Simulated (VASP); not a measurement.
# Si16N (a cell with a defect) in VASP: notebook

Si16N (a cell with a defect) is run at these levels: PBE; tasks: single point.

All numbers are computed with VASP 6.6.1; they aren't measurements. Logs are shortened: lines on timing, memory, paths and dates and some standing lists are left out, and cuts for length are marked.

### 1 The cell of the first run

The cell holds a defect, 17 atoms: a = 7.679 Å, b = 7.679 Å, c = 7.679 Å, α = 60.00°, β = 60.00°, γ = 60.00°.

### 2 Single point, PBE, collinear spin, zero start

File INCAR:

```
PREC     = Accurate       # precision mode
ENCUT    = 520            # plane-wave cutoff, eV
EDIFF    = 1E-6           # SCF threshold, eV
ISMEAR   = -1             # smearing method
SIGMA    = 0.05           # smearing width, eV
LREAL    = Auto         
LASPH    = T              # aspherical terms in the spheres
NELM     = 150            # most SCF steps
ALGO     = Normal         # electronic algorithm
ISIF     = 2              # what is computed and relaxed
LWAVE    = F              # write WAVECAR
LCHARG   = T              # write CHGCAR
ISPIN    = 2              # spin polarisation
MAGMOM   = 0 0 0 0 0 0 0 0 0 0 0 0 0 0 0 0 0 # initial moments
LORBIT   = 11             # projections on sites
GGA      = PE             # functional
LELF     = T              # ELF
LVHAR    = T            
NBANDS   = 52             # bands
```

File KPOINTS:

```
Automatic mesh
0
Gamma
  2 2 2
```

File POSCAR:

```
Si16N
1.0
    0.0000000000      5.4300000000      5.4300000000
    5.4300000000      0.0000000000      5.4300000000
    5.4300000000      5.4300000000      0.0000000000
Si N
16 1
Direct
   -0.0094843462      0.0170534070     -0.0425966851
    0.1208379374      0.1243922652      0.1249447514
    0.0245395948     -0.0248158379      0.4773388582
    0.1487200737      0.1248710866      0.6040239411
    0.0007918969      0.5078268877     -0.0060405157
    0.1310589319      0.6422375691      0.1171915285
   -0.0127992634      0.5162430939      0.4757826888
    0.1460957643      0.6007734807      0.6417495396
    0.4699815838     -0.0154511971      0.0271823204
    0.6055985267      0.1047329650      0.1432228361
    0.5270994475     -0.0243554328      0.5187200737
    0.6595764273      0.1299447514      0.6727440147
    0.4900644567      0.4796593002     -0.0012246777
    0.6303867403      0.6020257827      0.1102209945
    0.5141160221      0.4847421731      0.4953683241
    0.6325690608      0.5848895028      0.6341344383
    0.7525230203      0.9518047882      0.5508839779
```

Potentials or basis: VASP PAW PBE potentials, release 64 (Si, N).

On the command line:

```
cat potpaw_PBE.64/Si/POTCAR potpaw_PBE.64/N/POTCAR > POTCAR
mpirun -np 1 vasp_std > vasp.out
```

OUTCAR:

```text
PREC = Accurate
   ENCUT = 520
   EDIFF = 1E-6
   ISMEAR = -1
   LREAL = Auto
   LASPH = T
   NELM = 150
   ISIF = 2
   ISPIN = 2
   LORBIT = 11
   GGA = PE

 ion  position               nearest neighbor table
   1  0.991  0.017  0.957-   4 2.23   6 2.38  10 2.45   2 2.55
   2  0.121  0.124  0.125-   9 2.20   3 2.22   5 2.40   1 2.55
   3  0.025  0.975  0.477-  17 1.95   2 2.22   8 2.37  12 2.40   4 2.51
   4  0.149  0.125  0.604-   1 2.23  11 2.39   7 2.46   3 2.51
   5  0.001  0.508  0.994-   8 2.22  14 2.34   2 2.40   6 2.43
   6  0.131  0.642  0.117-   7 2.26  13 2.27   1 2.38   5 2.43
   7  0.987  0.516  0.476-  16 2.25   6 2.26   4 2.46   8 2.59
   8  0.146  0.601  0.642-   5 2.22  15 2.31   3 2.37   7 2.59
   9  0.470  0.985  0.027-   2 2.20  12 2.32  10 2.33  14 2.42
  10  0.606  0.105  0.143-   9 2.33  13 2.35  11 2.38   1 2.45
  11  0.527  0.976  0.519-  17 1.78  10 2.38   4 2.39  16 2.46  12 2.77
  12  0.660  0.130  0.673-  17 1.70  15 2.30   9 2.32   3 2.40  11 2.77
  13  0.490  0.480  0.999-   6 2.27  16 2.29  14 2.35  10 2.35
  14  0.630  0.602  0.110-   5 2.34  13 2.35   9 2.42  15 2.42
  15  0.514  0.485  0.495-  16 2.25  12 2.30   8 2.31  14 2.42
  16  0.633  0.585  0.634-  15 2.25   7 2.25  13 2.29  11 2.46
  17  0.753  0.952  0.551-  12 1.70  11 1.78   3 1.95

  LATTYP: Found a face centered cubic cell.
 ALAT       =    10.8600000000

  Lattice vectors:

 A1 = (   0.0000000000,   5.4300000000,   5.4300000000)
 A2 = (   5.4300000000,   0.0000000000,   5.4300000000)
 A3 = (   5.4300000000,   5.4300000000,   0.0000000000)

Analysis of symmetry for initial positions (statically):
=====================================================================
 Subroutine PRICEL returns:
 Original cell was already a primitive cell.

 Routine SETGRP: Setting up the symmetry group for a
 face centered cubic supercell.

 Subroutine GETGRP returns: Found  1 space group operations
 (whereof  1 operations were pure point group operations)
 out of a pool of 48 trial point group operations.

The static configuration has the point symmetry C_1 .

Analysis of symmetry for dynamics (positions and initial velocities):
=====================================================================
 Subroutine PRICEL returns:
 Original cell was already a primitive cell.

 Routine SETGRP: Setting up the symmetry group for a
 face centered cubic supercell.

 Subroutine GETGRP returns: Found  1 space group operations
 (whereof  1 operations were pure point group operations)
 out of a pool of 48 trial point group operations.

The dynamic configuration has the point symmetry C_1 .

Analysis of structural, dynamic, and magnetic symmetry:
=====================================================================
 Subroutine PRICEL returns:
 Original cell was already a primitive cell.

 Routine SETGRP: Setting up the symmetry group for a
 face centered cubic supercell.

 Subroutine GETGRP returns: Found  1 space group operations
 (whereof  1 operations were pure point group operations)
 out of a pool of 48 trial point group operations.

The overall configuration has the point symmetry C_1 .

 Subroutine INISYM returns: Found  1 space group operations
 (whereof  1 operations are pure point group operations),
 and found     1 'primitive' translations

----------------------------------------------------------------------------------------

                                     Primitive cell

  volume of cell :     320.2060

  direct lattice vectors                    reciprocal lattice vectors
     0.000000000  5.430000000  5.430000000    -0.092081031  0.092081031  0.092081031
     5.430000000  0.000000000  5.430000000     0.092081031 -0.092081031  0.092081031
     5.430000000  5.430000000  0.000000000     0.092081031  0.092081031 -0.092081031

  length of vectors
     7.679179644  7.679179644  7.679179644     0.159489025  0.159489025  0.159489025

  position of ions in fractional coordinates (direct lattice)
     0.990515654  0.017053407  0.957403315
     0.120837937  0.124392265  0.124944751
     0.024539595  0.975184162  0.477338858
     0.148720074  0.124871087  0.604023941
     0.000791897  0.507826888  0.993959484
     0.131058932  0.642237569  0.117191529
[... 9 lines left out ...]
     0.632569061  0.584889503  0.634134438
     0.752523020  0.951804788  0.550883978

  ion indices of the primitive-cell ions
   primitive index   ion index
                 1           1
                 2           2
                 3           3
                 4           4
                 5           5
                 6           6
[... 9 lines left out ...]
                16          16
                17          17

----------------------------------------------------------------------------------------

 KPOINTS: Automatic mesh

Automatic generation of k-mesh.
 Grid dimensions read from file:
 generate k-points for:    2    2    2

 Generating k-lattice:

  Cartesian coordinates                     Fractional coordinates (reciprocal lattice)
    -0.046040516  0.046040516  0.046040516     0.500000000  0.000000000  0.000000000
     0.046040516 -0.046040516  0.046040516     0.000000000  0.500000000  0.000000000
     0.046040516  0.046040516 -0.046040516     0.000000000  0.000000000  0.500000000

  Length of vectors
     0.079744512  0.079744512  0.079744512

  Shift w.r.t. Gamma in fractional coordinates (k-lattice)
     0.000000000  0.000000000  0.000000000

 Subroutine IBZKPT returns following result:
 ===========================================

 Found      8 irreducible k-points:

 Following reciprocal coordinates:
            Coordinates               Weight
  0.000000  0.000000  0.000000      1.000000
  0.500000  0.000000  0.000000      1.000000
  0.000000  0.500000  0.000000      1.000000
  0.000000  0.000000  0.500000      1.000000
  0.500000  0.500000  0.500000      1.000000
  0.500000  0.500000  0.000000      1.000000
  0.000000  0.500000  0.500000      1.000000
  0.500000  0.000000  0.500000      1.000000
   k-points           NKPTS =      8   k-points in BZ     NKDIM =      8   number of bands    NBANDS=     52
   number of dos      NEDOS =    301   number of ions     NIONS =     17
   total plane-waves  NPLWV = 216000
   dimension x,y,z NGX =    60 NGY =   60 NGZ =   60
   dimension x,y,z NGXF=   120 NGYF=  120 NGZF=  120
   ions per type =              16   1
   NGX,Y,Z   is equivalent  to a cutoff of  12.99, 12.99, 12.99 a.u.
   NGXF,Y,Z  is equivalent  to a cutoff of  25.98, 25.98, 25.98 a.u.
 SYSTEM =  unknown system
   PREC   = accura    normal or accurate (medium, high low for compatibility)
   ISTART =      0    job   : 0-new  1-cont  2-samecut
   ICHARG =      2    charge: 1-file 2-atom 10-const
   ISPIN  =      2    spin polarized calculation?
   LNONCOLLINEAR =      F non collinear calculations
   LSORBIT =      F    spin-orbit coupling
   LASPH  =      T    aspherical Exc in radial PAW
   ENCUT  =  520.0 eV  38.22 Ry    6.18 a.u.  14.28 14.28 14.28*2*pi/ulx,y,z
   NELM   =    150;   NELMIN=  2; NELMDL= -5     # of ELM steps
   EDIFF  = 0.1E-05   stopping-criterion for ELM
   LREAL  =      T    real-space projection
   EDIFFG = 0.1E-04   stopping-criterion for IOM
   NSW    =      0    number of steps for IOM
[... 5 lines left out ...]
   TEBEG  =    0.0;   TEEND  =   0.0 temperature during run
   PSTRESS=    0.0 pullay stress
   NELECT =      69.0000    total number of electrons
   NUPDOWN=      -1.0000    fix difference up-down
   EMIN   =  10.00;   EMAX   =-10.00  energy-range for DOS
   EFERMI =   0.00;   METHOD = LEGACY
   ISMEAR =    -1;   SIGMA  =   0.05  broadening in eV -4-tet -1-fermi 0-gaus
   EFERMI_NEDOS =   21; number of points for ismear=-14 and -15
   IALGO  =     38    algorithm
   IMIX   =      4    mixing-type and parameters
     AMIX     =   0.40;   BMIX     =  1.00
     AMIX_MAG =   1.60;   BMIX_MAG =  1.00
  volume/ion in A,a.u.               =      18.84       127.11
  Fermi-wavevector in a.u.,A,eV,Ry     =   0.981480  1.854728 13.106528  0.963303
  Thomas-Fermi vector in A             =   2.112490
   LORBIT       =     11    0 simple, 1 ext, 2 COOP (PROOUT), +10 PAW based schemes
   GGA     = PE    functional components
   LHFCALC =     F    Hartree Fock is set to
   AEXX    =    0.0000 exact exchange contribution
   IVDW    =     0    specifies the selected vdW correction
   LEPSILON=     F    determine dielectric tensor
   LRPA    =     F    only Hartree local field effects (RPA)
 spin polarized calculation
  energy-cutoff  :      520.00
  volume of cell :      320.21
 maximum number of plane-waves:      8646
 NGX is ok and might be reduce to    60

 number of electron      69.0000000 magnetization      -0.0000441

 number of electron      69.0000000 magnetization       0.0000559

 Free energy of the ion-electron system (eV)
  ---------------------------------------------------
  ext. energy  EPLUGINS =         0.00000000
  ---------------------------------------------------
  free energy    TOTEN  =       -90.71751135 eV

  energy without entropy =      -90.66752983  energy(sigma->0) =      -90.69252059

 E-fermi :   6.1319     XC(G=0):  -9.5650

 val. band max:        6.1158097694   @ k =   0.0000   0.0000   0.0000
 cond. band min:       6.1581625250   @ k =   0.5000   0.5000   0.0000
 fundamental gap:      0.0423527556
 Fermi energy:         6.1319477430

 spin component 1

 k-point     1 :       0.0000    0.0000    0.0000
  band No.  band energies     occupation
      1     -10.2941      1.00000
      2      -5.7388      1.00000
      3      -4.1802      1.00000
      4      -3.6987      1.00000
      5      -3.6577      1.00000
      6      -3.2372      1.00000
[... 381 lines left out ...]
     45      10.0478      0.00000
     46      10.0982      0.00000
 Fermi energy:         6.1319477430

 spin component 2

 k-point     1 :       0.0000    0.0000    0.0000
  band No.  band energies     occupation
      1     -10.2941      1.00000
      2      -5.7388      1.00000
      3      -4.1802      1.00000
      4      -3.6987      1.00000
      5      -3.6577      1.00000
      6      -3.2372      1.00000
[... 381 lines left out ...]
     45      10.0478      0.00000
     46      10.0982      0.00000
 [bands above 46 left out]

------------------------ aborting loop because EDIFF is reached ----------------------------------------

  FORCE on cell =-STRESS in cart. coord.  units (eV):
  Direction    XX          YY          ZZ          XY          YZ          ZX
  --------------------------------------------------------------------------------------
  -------------------------------------------------------------------------------------
  Total       12.3082711      5.5813972      6.5549223      1.4243796     -1.7475091     -6.7486262
  in kB       61.5854544     27.9269835     32.7980971      7.1270012     -8.7438066    -33.7673106
  external PRESSURE =      40.7701783 kB  Pullay stress =       0.0000000 kB

 VOLUME and BASIS-vectors are now :
 -----------------------------------------------------------------------------
  energy-cutoff  :      520.00
  volume of cell :      320.21
      direct lattice vectors                 reciprocal lattice vectors
     0.000000000  5.430000000  5.430000000    -0.092081031  0.092081031  0.092081031
     5.430000000  0.000000000  5.430000000     0.092081031 -0.092081031  0.092081031
     5.430000000  5.430000000  0.000000000     0.092081031  0.092081031 -0.092081031

 POSITION                                       TOTAL-FORCE (eV/Angst)
 -----------------------------------------------------------------------------------
      5.29130     10.57720      5.47110         1.796906      1.328276     -0.819758
      1.35390      1.33460      1.33160        -0.308575     -2.556320     -0.203193
      7.88720      2.72520      5.42850         0.743595      0.470122     -1.322604
      3.95790      4.08740      1.48560        -0.192535     -1.041327      0.686187
      8.15470      5.40150      2.76180         0.700545      1.255358     -0.696416
      4.12370      1.34800      4.19900        -0.327097     -1.582639     -0.287822
[... 9 lines left out ...]
      6.61930      6.87820      6.61080         1.152710     -1.016997      0.700421
      8.15960      7.07750      9.25450        -0.442150     -0.021139      0.219045
 -----------------------------------------------------------------------------------
    total drift:                               -0.004752     -0.005206      0.003998

  FREE ENERGIE OF THE ION-ELECTRON SYSTEM (eV)
  ---------------------------------------------------
  free  energy   TOTEN  =       -90.7175113544 eV

  energy  without entropy=      -90.6675298289  energy(sigma->0) =      -90.69252059

 total charge

# of ion       s       p       d       tot
------------------------------------------
    1        0.751   0.918   0.000   1.669
    2        0.753   0.972   0.000   1.725
    3        0.746   0.887   0.000   1.632
    4        0.776   0.877   0.000   1.653
    5        0.744   0.958   0.000   1.702
    6        0.745   0.963   0.000   1.708
[... 9 lines left out ...]
   16        0.751   0.982   0.000   1.733
   17        1.270   2.537   0.000   3.807
--------------------------------------------------
tot         13.300  17.561   0.000  30.861

 magnetization (x)

# of ion       s       p       d       tot
------------------------------------------
    1       -0.000   0.000   0.000   0.000
    2        0.000   0.000   0.000   0.000
    3       -0.000   0.000   0.000   0.000
    4        0.000   0.000   0.000   0.000
    5        0.000   0.000   0.000   0.000
    6        0.000   0.000   0.000   0.000
[... 9 lines left out ...]
   16        0.000   0.000   0.000   0.000
   17        0.000   0.000   0.000   0.000
--------------------------------------------------
tot          0.000   0.000   0.000   0.000
```

Wall time 8.6 min (1 thread of Intel Xeon Platinum 8259CL at 2.50GHz (Skylake/Cascade Lake), shared host); peak memory 0.71 GiB.

Results:

```
Free energy                                           : -90.7175 eV
Pressure                                              : 4.1 GPa
Largest force                                         : 2.756 eV/Å
Net moment                                            : 0.00 μB per cell
Valence electrons inside the program's atomic spheres : Si 1.67, 1.73, 1.63, 1.65, 1.70, 1.71, 1.68, 1.69, 1.74, 1.72 (each value once); N 3.81
```

Forces in eV/Å, atoms in the order of the input:
```
Si   1.797  1.328 -0.820
Si  -0.309 -2.556 -0.203
Si   0.744  0.470 -1.323
Si  -0.193 -1.041  0.686
Si   0.701  1.255 -0.696
Si  -0.327 -1.583 -0.288
Si   0.173  2.737  0.269
Si  -1.597 -1.881  0.221
Si  -1.053  1.267  0.879
Si  -0.242  0.508  0.333
Si  -1.670  0.118 -0.106
Si   1.216  0.223  0.162
Si  -0.158  0.974  0.174
Si   0.907  0.047  0.059
Si  -0.699 -0.829 -0.267
Si   1.153 -1.017  0.700
N   -0.442 -0.021  0.219
```

Caveat: the k points lie up to 0.50 Å⁻¹ apart; no moment was typed at the start, so none could form.

(Continued in part 2 of 2.)
